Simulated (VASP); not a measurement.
# AgCl (P2_1/m) in VASP: single point with PBE

Aim: the single point of AgCl with PBE.

Program: VASP 6.6.1. These are calculated values, not measurements. Logs are shortened: lines on timing, memory, paths and dates and some standing lists are left out, and cuts for length are marked.

## Step 1: The cell of the first run

Symmetry: P2_1/m, No. 11, monoclinic system. Conventional cell: a = 5.612 Å, b = 3.968 Å, c = 12.052 Å, α = 90.00°, β = 98.89°, γ = 90.00°. Ag (site symmetry m) has 6 Cl at 2.81 Å within 3.7 Å. Within 3.7 Å of Ag (site symmetry m) lie 6 Cl at 2.81 to 3.37 Å and 2 Ag at 2.96 Å. Within 3.7 Å of Ag (site symmetry m) lie 6 Cl at 2.81 Å. Within 3.7 Å of Cl (site symmetry m) lie 6 Ag at 2.81 to 3.37 Å and 2 Cl at 2.96 Å. Within 3.7 Å of Cl (site symmetry m) lie 6 Ag at 2.81 Å. Cl (site symmetry m) has 6 Ag at 2.81 Å within 3.7 Å.

## Step 2: Single point, PBE (the part above a cut slid along it)

The input, INCAR:

```
SYSTEM = AgCl
  ALGO = Normal
  EDIFF = 1E-6
  ENCUT = 520
  GGA = PE
  ISIF = 2
  ISMEAR = 0
  LASPH = .TRUE.
  LCHARG = .FALSE.
  LREAL = .FALSE.
  LWAVE = .FALSE.
  NBANDS = 66
  NELM = 80
  PREC = Accurate
  SIGMA = 0.05
```

The input, KPOINTS:

```
k-points
0
G
  7 5 3
  0 0 0
```

The input, POSCAR:

```
AgCl
1.0
    0.0000000000     -3.9680551249      0.0000000000
    0.2747307082      0.0000000000     -5.6051095939
   11.9844738158      0.0000000000     -1.2769599808
Ag Cl
6 6
Direct
    0.7500000000      0.4996047791      0.7500991820
    0.7500000000      0.7218047791      0.0834325153
    0.7500000000      0.6107047791      0.4167658486
    0.2500000000     -0.0550936691      0.9165341514
    0.2500000000      0.1671063309      0.2498674847
    0.2500000000      0.0560063309      0.5832008180
    0.2500000000      0.4447763774      0.9166318913
    0.2500000000      0.6669763774      0.2499652247
    0.2500000000      0.5558763774      0.5832985580
    0.7500000000     -0.0002652674      0.7500014420
    0.7500000000      0.2219347326      0.0833347753
    0.7500000000      0.1108347326      0.4166681087
```

Potentials or basis: VASP PAW PBE potentials, release 64 (Ag, Cl).

Started as:

```
> cat potpaw_PBE.64/Ag/POTCAR potpaw_PBE.64/Cl/POTCAR > POTCAR
> mpirun -np 1 vasp_std > vasp.out
```

OUTCAR:

```text
SYSTEM = AgCl
   EDIFF = 1E-6
   ENCUT = 520
   GGA = PE
   ISIF = 2
   ISMEAR = 0
   LASPH = .TRUE.
   LREAL = .FALSE.
   NELM = 80
   PREC = Accurate

 ion  position               nearest neighbor table
   1  0.750  0.500  0.750-   7 2.81   7 2.81  10 2.81  10 2.81   9 2.81   9 2.81
   2  0.750  0.722  0.083-   8 2.81   8 2.81  11 2.81  11 2.81   4 2.96   4 2.96
   3  0.750  0.611  0.417-   9 2.81   9 2.81  12 2.81  12 2.81   8 2.81   8 2.81
   4  0.250  0.945  0.917-  10 2.81  10 2.81   7 2.81   7 2.81   2 2.96   2 2.96
   5  0.250  0.167  0.250-  11 2.81  11 2.81   8 2.81   8 2.81  12 2.81  12 2.81
   6  0.250  0.056  0.583-  12 2.81  12 2.81   9 2.81   9 2.81  10 2.81  10 2.81
   7  0.250  0.445  0.917-   1 2.81   1 2.81   4 2.81   4 2.81
   8  0.250  0.667  0.250-   2 2.81   2 2.81   5 2.81   5 2.81   3 2.81   3 2.81
   9  0.250  0.556  0.583-   3 2.81   3 2.81   6 2.81   6 2.81   1 2.81   1 2.81
  10  0.750  1.000  0.750-   4 2.81   4 2.81   1 2.81   1 2.81   6 2.81   6 2.81
  11  0.750  0.222  0.083-   5 2.81   5 2.81   2 2.81   2 2.81
  12  0.750  0.111  0.417-   6 2.81   6 2.81   3 2.81   3 2.81   5 2.81   5 2.81

  LATTYP: Found a simple monoclinic cell.
 ALAT       =     5.6118384262
 B/A-ratio  =     0.7070864882
 C/A-ratio  =     2.1476585216
 COS(beta)  =    -0.1545044151

  Lattice vectors:

 A1 = (   0.2747307082,   0.0000000000,  -5.6051095939)
 A2 = (   0.0000000000,  -3.9680551249,   0.0000000000)
 A3 = ( -11.9844738158,   0.0000000000,   1.2769599808)

Analysis of symmetry for initial positions (statically):
=====================================================================
 Subroutine PRICEL returns:
 Original cell was already a primitive cell.

 Routine SETGRP: Setting up the symmetry group for a
 simple monoclinic supercell.

 Subroutine GETGRP returns: Found  4 space group operations
 (whereof  1 operations were pure point group operations)
 out of a pool of  4 trial point group operations.

The static configuration has the point symmetry C_1 .
 The point group associated with its full space group is C_2h.

Analysis of symmetry for dynamics (positions and initial velocities):
=====================================================================
 Subroutine PRICEL returns:
 Original cell was already a primitive cell.

 Routine SETGRP: Setting up the symmetry group for a
 simple monoclinic supercell.

 Subroutine GETGRP returns: Found  4 space group operations
 (whereof  1 operations were pure point group operations)
 out of a pool of  4 trial point group operations.

[... 135 lines left out ...]
   EFERMI =   0.00;   METHOD = LEGACY
   ISMEAR =     0;   SIGMA  =   0.05  broadening in eV -4-tet -1-fermi 0-gaus
   EFERMI_NEDOS =   21; number of points for ismear=-14 and -15
   IALGO  =     38    algorithm
   IMIX   =      4    mixing-type and parameters
     AMIX     =   0.40;   BMIX     =  1.00
     AMIX_MAG =   1.60;   BMIX_MAG =  1.00
  volume/ion in A,a.u.               =      22.10       149.12
  Fermi-wavevector in a.u.,A,eV,Ry     =   1.213521  2.293222 20.036380  1.472632
  Thomas-Fermi vector in A             =   2.348970
   LORBIT       =      0    0 simple, 1 ext, 2 COOP (PROOUT), +10 PAW based schemes
   GGA     = PE    functional components
   LHFCALC =     F    Hartree Fock is set to
   AEXX    =    0.0000 exact exchange contribution
   IVDW    =     0    specifies the selected vdW correction
   LEPSILON=     F    determine dielectric tensor
   LRPA    =     F    only Hartree local field effects (RPA)
 non-spin polarized calculation
 Gauss-broadening in eV      SIGMA  =   0.05
  energy-cutoff  :      520.00
  volume of cell :      265.16
 maximum number of plane-waves:      7166
 NGX is ok and might be reduce to    30

 number of electron     107.9999988 magnetization

 Free energy of the ion-electron system (eV)
  ---------------------------------------------------
  ext. energy  EPLUGINS =         0.00000000
  ---------------------------------------------------
  free energy    TOTEN  =       -31.45529712 eV

  energy without entropy =      -31.45401645  energy(sigma->0) =      -31.45465678

 E-fermi :   3.4665     XC(G=0):  -9.8018

 val. band max:        3.4514683915   @ k =   0.0000   0.0000   0.0000
 cond. band min:       3.6525492011   @ k =   0.0000  -0.0000   0.3333
 fundamental gap:      0.2010808096
 Fermi energy:         3.4665365247

 k-point     1 :       0.0000    0.0000    0.0000
  band No.  band energies     occupation
      1     -11.5429      2.00000
      2     -11.4029      2.00000
      3     -11.2486      2.00000
      4     -11.1268      2.00000
      5     -11.1255      2.00000
      6     -10.3319      2.00000
[... 1645 lines left out ...]
     65      10.3409      0.00000
     66      10.5142      0.00000

 [... further k-points ...]

------------------------ aborting loop because EDIFF is reached ----------------------------------------

  FORCE on cell =-STRESS in cart. coord.  units (eV):
  Direction    XX          YY          ZZ          XY          YZ          ZX
  --------------------------------------------------------------------------------------
  -------------------------------------------------------------------------------------
  Total        0.1910704      0.7558279     -3.0071855      0.0000000      0.0000000      2.0777794
  in kB        1.1545091      4.5669556    -18.1703833      0.0000000      0.0000000     12.5546122
  external PRESSURE =      -4.1496396 kB  Pullay stress =       0.0000000 kB

 VOLUME and BASIS-vectors are now :
 -----------------------------------------------------------------------------
  energy-cutoff  :      520.00
  volume of cell :      265.16
      direct lattice vectors                 reciprocal lattice vectors
     0.000000000 -3.968055125  0.000000000     0.000000000 -0.252012628  0.000000000
     0.274730708  0.000000000 -5.605109594    -0.019109454  0.000000000 -0.179345281
    11.984473816  0.000000000 -1.276959981     0.083879357  0.000000000  0.004111291

 POSITION                                       TOTAL-FORCE (eV/Angst)
 -----------------------------------------------------------------------------------
      9.12680     -2.97604     -3.75819         0.254600      0.000000      0.007066
      1.19820     -2.97604     -4.15233         0.013472      0.000000     -0.024655
      5.16250     -2.97604     -3.95526         0.045692      0.000000      0.001307
     11.24377     -0.99201     -6.46668        -0.013472      0.000000      0.024655
      3.04044     -0.99201     -1.25572        -0.254600      0.000000     -0.007066
      7.00474     -0.99201     -1.05865        -0.045692      0.000000     -0.001307
     11.10754     -0.99201     -3.66352        -1.168893      0.000000     -0.947420
      3.17894     -0.99201     -4.05767        -0.146067      0.000000      0.025304
      7.14324     -0.99201     -3.86060        -0.080052      0.000000     -0.000882
      9.26303     -2.97604     -6.56134         0.146067      0.000000     -0.025304
      1.05970     -2.97604     -1.35038         1.168893      0.000000      0.947420
      5.02400     -2.97604     -1.15331         0.080052      0.000000      0.000882
 -----------------------------------------------------------------------------------
    total drift:                               -0.000004     -0.000000     -0.000000

  FREE ENERGIE OF THE ION-ELECTRON SYSTEM (eV)
  ---------------------------------------------------
  free  energy   TOTEN  =       -31.4552971221 eV

  energy  without entropy=      -31.4540164471  energy(sigma->0) =      -31.45465678
```

OSZICAR:

```text
N       E                     dE             d eps       ncg     rms          rms(c)
DAV:   1     0.768167245788E+03    0.76817E+03   -0.52196E+04  4224   0.151E+03
DAV:   2     0.254179451314E+02   -0.74275E+03   -0.71333E+03  4728   0.326E+02
DAV:   3    -0.318488513514E+02   -0.57267E+02   -0.56507E+02  4786   0.862E+01
DAV:   4    -0.329996661604E+02   -0.11508E+01   -0.11479E+01  4792   0.141E+01
DAV:   5    -0.330218608574E+02   -0.22195E-01   -0.22185E-01  4952   0.194E+00    0.135E+01
DAV:   6    -0.314712866291E+02    0.15506E+01   -0.35409E+00  4930   0.131E+01    0.937E+00
DAV:   7    -0.314806753829E+02   -0.93888E-02   -0.16374E+00  4768   0.495E+00    0.399E+00
DAV:   8    -0.314543738199E+02    0.26302E-01   -0.13368E-01  4864   0.229E+00    0.910E-01
DAV:   9    -0.314547451121E+02   -0.37129E-03   -0.32742E-02  4830   0.995E-01    0.193E-01
DAV:  10    -0.314550126671E+02   -0.26755E-03   -0.15494E-03  4760   0.161E-01    0.133E-01
DAV:  11    -0.314552529937E+02   -0.24033E-03   -0.29003E-04  4638   0.981E-02    0.453E-02
DAV:  12    -0.314552941862E+02   -0.41192E-04   -0.87710E-05  4662   0.630E-02    0.135E-02
DAV:  13    -0.314552966164E+02   -0.24303E-05   -0.12760E-05  4686   0.214E-02    0.877E-03
DAV:  14    -0.314552971221E+02   -0.50567E-06   -0.48701E-06  4226   0.111E-02
   1 F= -.31455297E+02 E0= -.31454657E+02  d E =-.128068E-02
```

It took 21 min on 1 thread of Intel Xeon 8259CL, shared host; peak memory 0.58 GiB.

Results:

* Free energy: -31.4553 eV
* Pressure: -0.4 GPa
* Largest force: 1.505 eV/Å
* Band gap on the k mesh: 0.04 eV (least direct gap 0.07 eV)

Forces in eV/Å, atoms in the order of the input:
```
Ag   0.255  0.000  0.007
Ag   0.013  0.000 -0.025
Ag   0.046  0.000  0.001
Ag  -0.013  0.000  0.025
Ag  -0.255  0.000 -0.007
Ag  -0.046  0.000 -0.001
Cl  -1.169  0.000 -0.947
Cl  -0.146  0.000  0.025
Cl  -0.080  0.000 -0.001
Cl   0.146  0.000 -0.025
Cl   1.169  0.000  0.947
Cl   0.080  0.000  0.001
```

Stress tensor (GPa, compression positive):
```
 0.12  0.00  1.26
 0.00  0.46  0.00
 1.26  0.00 -1.82
```

Caveat: the cell differs from its parent crystal (the part above a cut slid along it); the smearing spreads over this small gap; semilocal functionals underestimate gaps, and a narrow one can read as zero; forces of over 1 eV/Å act on the atoms, so gaps and moduli don't describe the material at rest. A k mesh can miss the band edges.

The gap in the log of VASP goes by the Fermi energy; the results here count the filled bands.